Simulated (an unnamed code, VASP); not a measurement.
Mg in VASP and in the unnamed code

File INCAR:

```
SYSTEM = Mg
ALGO     = Normal         ! electronic algorithm
EDIFF    = 1E-7           ! SCF threshold, eV
EDIFFG   = -0.005         ! ionic threshold
ENCUT    = 600            ! plane-wave cutoff, eV
GGA      = PE             ! functional
IBRION   = 2              ! ionic algorithm
ISIF     = 3              ! what is computed and relaxed
ISMEAR   = -1             ! smearing method
LASPH    = .TRUE.         ! aspherical terms in the spheres
LCHARG   = .FALSE.        ! write CHGCAR
LREAL    = .FALSE.        ! projectors in reciprocal space
LWAVE    = .FALSE.        ! write WAVECAR
NELM     = 60             ! most SCF steps
NSW      = 60             ! ionic steps
PREC     = Accurate       ! precision mode
SIGMA    = 0.05           ! smearing width, eV
```

Contents of KPOINTS:

```
k-points
0
G
  8 8 5
  0 0 0
```

Contents of POSCAR:

```
Mg
1.0
    4.2097169729      0.0000000000      0.0000000000
   -2.1048584865      3.6457218413      0.0000000000
    0.0000000000      0.0000000000      5.9777981016
Mg
4
Direct
    0.0000000000      0.0000000000      0.0000000000
    0.0000000000      0.0000000000      0.5000000000
    0.3333333333      0.6666666667      0.2500000000
    0.6666666667      0.3333333333      0.7500000000
```

Input for the unnamed code:

```yaml
crystal:
  lattice:
    - [4.2097169729, 0.0, 0.0]
    - [-2.1048584865, 3.6457218413, 0.0]
    - [0.0, 0.0, 5.9777981016]
  atoms:
    - { symbol: Mg, position: [0.0, 0.0, 0.0] }
    - { symbol: Mg, position: [0.0, 0.0, 0.5] }
    - { symbol: Mg, position: [0.3333333333, 0.6666666667, 0.25] }
    - { symbol: Mg, position: [0.6666666667, 0.3333333333, 0.75] }
kpoints:
  mp_grid: { grid: [8, 8, 5] }
scf:
  occupations: { method: fermi_dirac, width: 0.05 }
hamiltonian:
  xc: pbe
  pseudopotentials: { kind: paw }
output:
  forces: true
  stress: true
  write_density: true
  write_potential: true
  elf: true
  volumetric_format: npy
relax:
  f_tol: 0.005
  max_steps: 40
  cell: {}
```

Alike in both runs: task relaxation of cell and atoms; functional PBE; k mesh 8 × 8 × 5; occupations fermi-dirac, width 0.05 eV; no spin polarisation.

|  | VASP | unnamed code |
| --- | --- | --- |
| version | VASP 6.6.1 | unnamed code |
| potentials or method | VASP PAW PBE potentials, release 64 (Mg) | PAW with the unnamed code's default frozen-core files, scalar-relativistic |
| plane-wave cutoff (eV) | 600 | 420 |
| valence electrons in the cell | 8 | 40 |

|  | VASP | unnamed code | unnamed code less VASP |
| --- | --- | --- | --- |
| relaxed volume (Å³/atom) | 28.05 | 28.12 | +0.078 |
| relaxed cell length with the largest relative difference (Å) | 5.900 | 5.908 | +0.0074 |

VASP's potentials hold 8 valence electrons a cell and the unnamed code's 40, so a difference there can come from the potentials and not from the codes.

Noted on VASP's run: the volume moved by over 15 %.

Time and hardware:

- unnamed code: 38 s of wall time on 1 thread of an Arm Neoverse V1, started by `dft run input.yaml --threads 1 --pin off --max-ram 3072MiB --backend cpu --events-out ev --progress --plain --runs-dir out`.

Each time is that of a single run on a host shared with other jobs, which can slow it. The unnamed code's time covers its whole relaxation, of 13 steps. The unnamed code was a development build.
